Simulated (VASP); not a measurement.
# KPrBr4 (P4/mmm) in VASP: notebook

The runs below take KPrBr4 through relaxation of shape and atoms at fixed volume, with PBE.

All numbers are computed with VASP 6.6.1; they aren't measurements. Logs are shortened: lines on timing, memory, paths and dates and some standing lists are left out, and cuts for length are marked.

## 1. The cell of the first run

The structure is tetragonal, space group P4/mmm (No. 123). Conventional cell: a = 4.978 Å, b = 4.978 Å, c = 7.423 Å, α = 90.00°, β = 90.00°, γ = 90.00°. Within 4.2 Å of K (site symmetry 4/mmm) lie 8 Br at 3.19 Å. Pr (site symmetry 4/mmm) has 8 Br at 3.02 Å within 4.0 Å. Br (site symmetry 2mm) has 2 Pr at 3.02 Å and 2 K at 3.19 Å and 6 Br at 3.43 to 4.00 Å within 4.0 Å.

## 2. Relaxation of shape and atoms at fixed volume, PBE (30.66 Å³/atom)

Input file INCAR:

```
SYSTEM = KPrBr4
PREC = Accurate
ENCUT = 500
EDIFF = 1E-7
ISMEAR = 0
SIGMA = 0.02
LREAL = .False.
LASPH = .True.
NELM = 200
ALGO = Normal
ISIF = 4
LWAVE = .False.
LCHARG = .False.
GGA = PE
IBRION = 2
NSW = 50
EDIFFG = -0.01
GGA_COMPAT = .False.
NELMIN = 4
LMAXMIX = 6
```

Input file KPOINTS:

```
regular mesh
0
Gamma
  6 6 4
  0 0 0
```

Input file POSCAR:

```
KPrBr4
1.0
    4.9779932680      0.0000000000      0.0000000000
    0.0000000000      4.9779932680      0.0000000000
    0.0000000000      0.0000000000      7.4228048787
K Pr Br
1 1 4
Direct
    0.5000000000      0.5000000000      0.5000000000
    0.0000000000      0.0000000000      0.0000000000
    0.5000000000      0.0000000000      0.7692661840
    0.0000000000      0.5000000000      0.2307338160
    0.5000000000      0.0000000000      0.2307338160
    0.0000000000      0.5000000000      0.7692661840
```

Potentials or basis: VASP PAW PBE potentials, release 64 (K_sv, Pr_3, Br), 4f in core.

The run is started by

```console
$ cat potpaw_PBE.64/K_sv/POTCAR potpaw_PBE.64/Pr_3/POTCAR potpaw_PBE.64/Br/POTCAR > POTCAR
$ mpirun -np 1 vasp_std > vasp.out
```

OUTCAR:

```text
SYSTEM = KPrBr4
   PREC = Accurate
   ENCUT = 500
   EDIFF = 1E-7
   ISMEAR = 0
   LREAL = .False.
   LASPH = .True.
   NELM = 200
   ISIF = 4
   GGA = PE
   IBRION = 2
   NSW = 50
   EDIFFG = -0.01
   NELMIN = 4

 ion  position               nearest neighbor table
   1  0.500  0.500  0.500-   3 3.19   4 3.19   5 3.19   6 3.19   3 3.19   5 3.19   4 3.19   6 3.19

   2  0.000  0.000  0.000-   3 3.02   4 3.02   5 3.02   6 3.02   4 3.02   6 3.02   3 3.02   5 3.02

   3  0.500  0.000  0.769-   2 3.02   2 3.02   1 3.19   1 3.19
   4  0.000  0.500  0.231-   2 3.02   2 3.02   1 3.19   1 3.19
   5  0.500  0.000  0.231-   2 3.02   2 3.02   1 3.19   1 3.19
   6  0.000  0.500  0.769-   2 3.02   2 3.02   1 3.19   1 3.19

  LATTYP: Found a simple tetragonal cell.
 ALAT       =     4.9779932680
 C/A-ratio  =     1.4911239287

  Lattice vectors:

 A1 = (   4.9779932680,   0.0000000000,   0.0000000000)
 A2 = (   0.0000000000,   4.9779932680,   0.0000000000)
 A3 = (   0.0000000000,   0.0000000000,   7.4228048787)

Analysis of symmetry for initial positions (statically):
=====================================================================
 Subroutine PRICEL returns:
 Original cell was already a primitive cell.

 Routine SETGRP: Setting up the symmetry group for a
 simple tetragonal supercell.

 Subroutine GETGRP returns: Found 16 space group operations
 (whereof 16 operations were pure point group operations)
 out of a pool of 16 trial point group operations.

The static configuration has the point symmetry D_4h.

Analysis of symmetry for dynamics (positions and initial velocities):
=====================================================================
 Subroutine PRICEL returns:
 Original cell was already a primitive cell.

 Routine SETGRP: Setting up the symmetry group for a
 simple tetragonal supercell.

 Subroutine GETGRP returns: Found 16 space group operations
 (whereof 16 operations were pure point group operations)
 out of a pool of 16 trial point group operations.

The dynamic configuration has the point symmetry D_4h.

 Subroutine INISYM returns: Found 16 space group operations
 (whereof 16 operations are pure point group operations),
 and found     1 'primitive' translations

----------------------------------------------------------------------------------------

                                     Primitive cell

[... 104 lines left out ...]
   ISIF   =      4    stress and relaxation
   ISYM   =      2    0-nonsym 1-usesym 2-fastsym
   POTIM  = 0.5000    time-step for ionic-motion
   TEBEG  =    0.0;   TEEND  =   0.0 temperature during run
   PSTRESS=    0.0 pullay stress
   NELECT =      48.0000    total number of electrons
   NUPDOWN=      -1.0000    fix difference up-down
   EMIN   =  10.00;   EMAX   =-10.00  energy-range for DOS
   EFERMI =   0.00;   METHOD = LEGACY
   ISMEAR =     0;   SIGMA  =   0.02  broadening in eV -4-tet -1-fermi 0-gaus
   EFERMI_NEDOS =   21; number of points for ismear=-14 and -15
   IALGO  =     38    algorithm
   IMIX   =      4    mixing-type and parameters
     AMIX     =   0.40;   BMIX     =  1.00
     AMIX_MAG =   1.60;   BMIX_MAG =  1.00
  volume/ion in A,a.u.               =      30.66       206.88
  Fermi-wavevector in a.u.,A,eV,Ry     =   1.046156  1.976948 14.890786  1.094442
  Thomas-Fermi vector in A             =   2.180982
   LORBIT       =      0    0 simple, 1 ext, 2 COOP (PROOUT), +10 PAW based schemes
   GGA     = PE    functional components
   LHFCALC =     F    Hartree Fock is set to
   AEXX    =    0.0000 exact exchange contribution
   IVDW    =     0    specifies the selected vdW correction
   LEPSILON=     F    determine dielectric tensor
   LRPA    =     F    only Hartree local field effects (RPA)
 conjugate gradient relaxation of ions
 non-spin polarized calculation
 Gauss-broadening in eV      SIGMA  =   0.02
  energy-cutoff  :      500.00
  volume of cell :      183.94
 maximum number of plane-waves:      4704
   NGX = 19   NGY = 19   NGZ = 27

--------------------------------------- Ionic step        1  -------------------------------------------

 number of electron      48.0000021 magnetization

 Free energy of the ion-electron system (eV)
  ---------------------------------------------------
  ext. energy  EPLUGINS =         0.00000000
  ---------------------------------------------------
  free energy    TOTEN  =       -23.01139978 eV

  energy without entropy =      -23.01139978  energy(sigma->0) =      -23.01139978

------------------------ aborting loop because EDIFF is reached ----------------------------------------

  FORCE on cell =-STRESS in cart. coord.  units (eV):
  Direction    XX          YY          ZZ          XY          YZ          ZX
  --------------------------------------------------------------------------------------
  -------------------------------------------------------------------------------------
  Total        4.8101229      4.8101229      4.6196779      0.0000000      0.0000000      0.0000000
  in kB       41.8976922     41.8976922     40.2388562      0.0000000      0.0000000      0.0000000
  external PRESSURE =      41.3447468 kB  Pullay stress =       0.0000000 kB
[... 147 lines left out ...]
--------------------------------------- Ionic step        5  -------------------------------------------

 number of electron      48.0000016 magnetization

 Free energy of the ion-electron system (eV)
  ---------------------------------------------------
  ext. energy  EPLUGINS =         0.00000000
  ---------------------------------------------------
  free energy    TOTEN  =       -23.01500672 eV

  energy without entropy =      -23.01500672  energy(sigma->0) =      -23.01500672

 E-fermi :   1.1848     XC(G=0):  -8.4246

 val. band max:        0.9952323392   @ k =   0.5000   0.5000   0.0000
 cond. band min:       3.6208740389   @ k =   0.0000   0.0000   0.0000
 fundamental gap:      2.6256416997
 Fermi energy:         1.1848079845

 k-point     1 :       0.0000    0.0000    0.0000
  band No.  band energies     occupation
      1     -35.1367      2.00000
      2     -27.3623      2.00000
      3     -17.1879      2.00000
      4     -17.0308      2.00000
      5     -17.0308      2.00000
      6     -13.2808      2.00000
[... 733 lines left out ...]
     27       5.1814      0.00000
     28       6.1373      0.00000

 [... further k-points ...]

------------------------ aborting loop because EDIFF is reached ----------------------------------------

  FORCE on cell =-STRESS in cart. coord.  units (eV):
  Direction    XX          YY          ZZ          XY          YZ          ZX
  --------------------------------------------------------------------------------------
  -------------------------------------------------------------------------------------
  Total        4.5002832      4.5002832      4.4888521      0.0000000     -0.0000000      0.0000000
  in kB       39.1988904     39.1988904     39.0993222      0.0000000     -0.0000000      0.0000000
  external PRESSURE =      39.1657010 kB  Pullay stress =       0.0000000 kB
[... 21 lines left out ...]
  FREE ENERGIE OF THE ION-ELECTRON SYSTEM (eV)
  ---------------------------------------------------
  free  energy   TOTEN  =       -23.0150067218 eV

  energy  without entropy=      -23.0150067218  energy(sigma->0) =      -23.01500672

 reached required accuracy - stopping structural energy minimisation
```

CONTCAR:

```text
KPrBr4
   1.00000000000000
     4.9926352143901926    0.0000000000000000   -0.0000000000000000
     0.0000000000000000    4.9926352143901926    0.0000000000000000
     0.0000000000000000    0.0000000000000000    7.3793308667972024
  K               Pr              Br
     1     1     4
Direct
     0.5000000000000000    0.5000000000000000    0.5000000000000000
     0.0000000000000000    0.0000000000000000    0.0000000000000000
     0.5000000000000000    0.0000000000000000    0.7668951540396184
     0.0000000000000000    0.5000000000000000    0.2331048459603816
     0.5000000000000000    0.0000000000000000    0.2331048459603816
     0.0000000000000000    0.5000000000000000    0.7668951540396184

  0.00000000E+00  0.00000000E+00  0.00000000E+00
  0.00000000E+00  0.00000000E+00  0.00000000E+00
  0.00000000E+00  0.00000000E+00  0.00000000E+00
  0.00000000E+00  0.00000000E+00  0.00000000E+00
  0.00000000E+00  0.00000000E+00  0.00000000E+00
  0.00000000E+00  0.00000000E+00  0.00000000E+00
```

It took 5.1 min on 1 thread of Intel Xeon 8259CL, shared host; peak memory 0.36 GiB.

Results:

```
Free energy               : -23.0150 eV
Energy gained by relaxing : 0.6 meV/atom
Ionic steps               : 5
Pressure after relaxing   : 3.9 GPa
Band gap on the k mesh    : 2.63 eV (least direct gap 2.99 eV)
```

Step by step:
```
step  energy change (eV)  largest force (eV/Å)  pressure (GPa)  volume (Å³)
   1              0.0000                0.0872            4.13       183.94
   2             -0.0015                0.0641            4.08       183.94
   3             -0.0035                0.0048            3.93       183.94
   4             -0.0035                0.0097            3.92       183.94
   5             -0.0036                0.0007            3.92       183.94
```

Final structure:
```yaml
crystal:
  lattice:
    - [4.99264, 0.00000, 0.00000]
    - [0.00000, 4.99264, 0.00000]
    - [0.00000, 0.00000, 7.37933]
  atoms:
    - { symbol: K, position: [0.50000, 0.50000, 0.50000] }
    - { symbol: Pr, position: [0.00000, 0.00000, 0.00000] }
    - { symbol: Br, position: [0.50000, 0.00000, 0.76690] }
    - { symbol: Br, position: [0.00000, 0.50000, 0.23310] }
    - { symbol: Br, position: [0.50000, 0.00000, 0.23310] }
    - { symbol: Br, position: [0.00000, 0.50000, 0.76690] }
```

Caveat: spin-orbit coupling is left out, which moves the levels of the heavy elements; the 4f electrons are frozen in the core, so they carry no moment and show no levels. Spin polarisation is off, so any magnetic state and its effect on volume and gap are missing.

## 3. Relaxation of shape and atoms at fixed volume, PBE (31.70 Å³/atom)

This run uses another cell than the first one, of 31.70 Å³/atom.

Input file INCAR:

```
SYSTEM = KPrBr4
PREC     = Accurate       ! precision mode
ENCUT    = 500            ! plane-wave cutoff, eV
EDIFF    = 1E-7           ! SCF threshold, eV
ISMEAR   = 0              ! smearing method
SIGMA    = 0.02           ! smearing width, eV
LREAL    = .FALSE.        ! projectors in reciprocal space
LASPH    = .TRUE.         ! aspherical terms in the spheres
NELM     = 200            ! most SCF steps
ALGO     = Normal         ! electronic algorithm
ISIF     = 4              ! what is computed and relaxed
LWAVE    = .FALSE.        ! write WAVECAR
LCHARG   = .FALSE.        ! write CHGCAR
GGA      = PE             ! functional
IBRION   = 2              ! ionic algorithm
NSW      = 50             ! ionic steps
EDIFFG   = -0.01          ! ionic threshold
GGA_COMPAT= .FALSE.      
NELMIN   = 4            
LMAXMIX  = 6              ! l up to which the mixer works
```

Input file KPOINTS:

```
Automatic mesh
0
G
  6 6 4
  0 0 0
```

Input file POSCAR:

```
KPrBr4
1.0
    5.0181254772      0.0000000000      0.0000000000
    0.0000000000      5.0181254772      0.0000000000
    0.0000000000      0.0000000000      7.5535714480
K Pr Br
1 1 4
Direct
    0.5000000000      0.5000000000      0.5000000000
    0.0000000000      0.0000000000      0.0000000000
    0.5000000000      0.0000000000      0.7722484539
    0.0000000000      0.5000000000      0.2277515461
    0.5000000000      0.0000000000      0.2277515461
    0.0000000000      0.5000000000      0.7722484539
```

Potentials or basis: VASP PAW PBE potentials, release 64 (K_sv, Pr_3, Br), 4f in core.

The run is started by

```console
$ cat potpaw_PBE.64/K_sv/POTCAR potpaw_PBE.64/Pr_3/POTCAR potpaw_PBE.64/Br/POTCAR > POTCAR
$ mpirun -np 1 vasp_std > vasp.out
```

Wall time 7.9 min (1 thread of Intel Xeon 8259CL, shared host); peak memory 0.4 GiB.

The run converged. Its results:

```yaml
Free_energy: -23.1431 eV
Energy_gained_by_relaxing: 0.6 meV/atom
Ionic_steps: 5
Pressure_after_relaxing: 2.6 GPa
Band_gap_on_the_k_mesh: 2.64 eV (least direct gap 2.98 eV)
```

Step by step:
```csv
step,energy change (eV),largest force (eV/Å),pressure (GPa),volume (Å³)
1,0.0000,0.0841,2.87,190.21
2,-0.0014,0.0642,2.82,190.21
3,-0.0036,0.0044,2.68,190.21
4,-0.0037,0.0093,2.65,190.21
5,-0.0038,0.0003,2.65,190.21
```

Final structure:
```cif
data_structure
_symmetry_space_group_name_H-M 'P 1'
_symmetry_Int_Tables_number 1
_cell_length_a 5.0343
_cell_length_b 5.0343
_cell_length_c 7.5052
_cell_angle_alpha 90.000
_cell_angle_beta 90.000
_cell_angle_gamma 90.000
_cell_volume 190.21
loop_
_atom_site_label
_atom_site_type_symbol
_atom_site_fract_x
_atom_site_fract_y
_atom_site_fract_z
_atom_site_occupancy
K1 K 0.50000 0.50000 0.50000 1
Pr1 Pr 0.00000 0.00000 0.00000 1
Br1 Br 0.50000 0.00000 0.76976 1
Br2 Br 0.00000 0.50000 0.23024 1
Br3 Br 0.50000 0.00000 0.23024 1
Br4 Br 0.00000 0.50000 0.76976 1
```

Levels at points of the mesh, in eV from the valence-band top:
```
           k point  band 20  band 21  band 22  band 23  band 24  band 25  band 26  band 27  band 28
(0.00, 0.00, 0.00)    -0.75    -0.75    -0.72    -0.72    -0.50     2.64     2.88     4.26     4.83
(0.50, 0.00, 0.00)    -1.90    -1.56    -1.56    -1.02    -0.81     2.80     3.50     4.29     4.43
(0.50, 0.50, 0.00)    -1.15    -1.15    -0.59    -0.30     0.00     2.98     3.11     3.95     3.95
(0.00, 0.00, 0.50)    -1.19    -0.73    -0.73    -0.68    -0.68     2.79     2.89     5.14     5.14
(0.50, 0.00, 0.50)    -1.84    -1.79    -1.73    -1.44    -1.33     2.88     3.46     4.12     5.05
(0.50, 0.50, 0.50)    -1.63    -1.48    -0.63    -0.20    -0.11     3.11     3.39     3.82     3.82
```

Caveat: spin-orbit coupling is left out, which moves the levels of the heavy elements; the 4f electrons are frozen in the core, so they carry no moment and show no levels.
